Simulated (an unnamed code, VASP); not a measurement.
**One calculation of C, two programs**

The input INCAR:

```
SYSTEM = C
PREC     = Accurate       ! precision mode
ENCUT    = 600            ! plane-wave cutoff, eV
EDIFF    = 1E-7           ! SCF threshold, eV
ISMEAR   = -1             ! smearing method
SIGMA    = 0.1            ! smearing width, eV
LREAL    = .False.        ! projectors in reciprocal space
LASPH    = .True.         ! aspherical terms in the spheres
NELM     = 60             ! most SCF steps
ALGO     = Normal         ! electronic algorithm
ISIF     = 3              ! what is computed and relaxed
LWAVE    = .False.        ! write WAVECAR
LCHARG   = .False.        ! write CHGCAR
GGA      = PE             ! functional
IBRION   = 2              ! ionic algorithm
NSW      = 80             ! ionic steps
EDIFFG   = -0.01          ! ionic threshold
```

File KPOINTS:

```
regular mesh
0
Gamma
  11 11 15
  0 0 0
```

POSCAR

```
C
1.0
    3.3438265309      0.0000000000      0.0000000000
   -1.6719132655      2.8958387216      0.0000000000
    0.0000000000      0.0000000000      2.0497656634
C
3
Direct
    0.0000000000      0.0000000000      0.0000000000
    0.3333333333      0.6666666667      0.5000000000
    0.6666666667      0.3333333333      0.5000000000
```

Input for the unnamed code:

```yaml
crystal:
  lattice:
    - [3.3438265309, 0.0, 0.0]
    - [-1.6719132655, 2.8958387216, 0.0]
    - [0.0, 0.0, 2.0497656634]
  atoms:
    - { symbol: C, position: [0.0, 0.0, 0.0] }
    - { symbol: C, position: [0.3333333333, 0.6666666667, 0.5] }
    - { symbol: C, position: [0.6666666667, 0.3333333333, 0.5] }
hamiltonian:
  xc: pbe
  pseudopotentials:
    kind: paw
    paw:
      C: "pseudopotentials/C.paw"
basis:
  ecutwfc: 420
  fft_grid_basis: typed
kpoints:
  mp_grid: { grid: [11, 11, 15], shift: [0, 0, 0] }
magnetization:
  spin_polarized: false
scf:
  occupations: { method: fermi_dirac, width: 0.1 }
relax:
  max_steps: 60
  f_tol: 0.01
  cell: {}
```

Alike in both runs: task relaxation of cell and atoms; functional PBE; k mesh 11 × 11 × 15; occupations fermi-dirac, width 0.1 eV; no spin polarisation.

```csv
,VASP,unnamed code
version,VASP 6.6.1,unnamed code
potentials or method,"VASP PAW PBE potentials, release 64 (C), cutoff 600 eV","plane waves (420 eV) with PAW, scalar-relativistic"
valence electrons in the cell,12,12
```

The unnamed code gave:

| Quantity | Value |
| --- | --- |
| relaxed volume (Å³/atom) | 14.77 |
| relaxed length of the cell vector where the two differ most in proportion (Å) | 6.311 |

Problem. Estimate VASP's values.

Solution. Relaxed volume (Å³/atom): 9.13; relaxed length of the cell vector where the two differ most in proportion (Å): 4.968.

One of these differences is far larger than is usual between the two programs; its cause wasn't traced.

Noted on VASP's run: the volume moved by over 15 %.

Cost of the runs:

|  | unnamed code | VASP |
| --- | --- | --- |
| wall time | 119 s | not given |
| run on | 1 thread | 1 core |
| processor | Intel Xeon Platinum 8259CL (Skylake/Cascade Lake) | Intel Xeon 8259CL |
| launch command | `dft run input.yaml --threads 1 --pin off --max-ram 3584MiB --backend cpu --events-out ev --progress --plain --runs-dir out` | `mpirun -np 1 vasp_std > vasp.out` |

Each run was timed once on a host shared with other jobs, which can slow it. The unnamed code's time covers its whole relaxation, of 39 steps. The unnamed code was a development build.
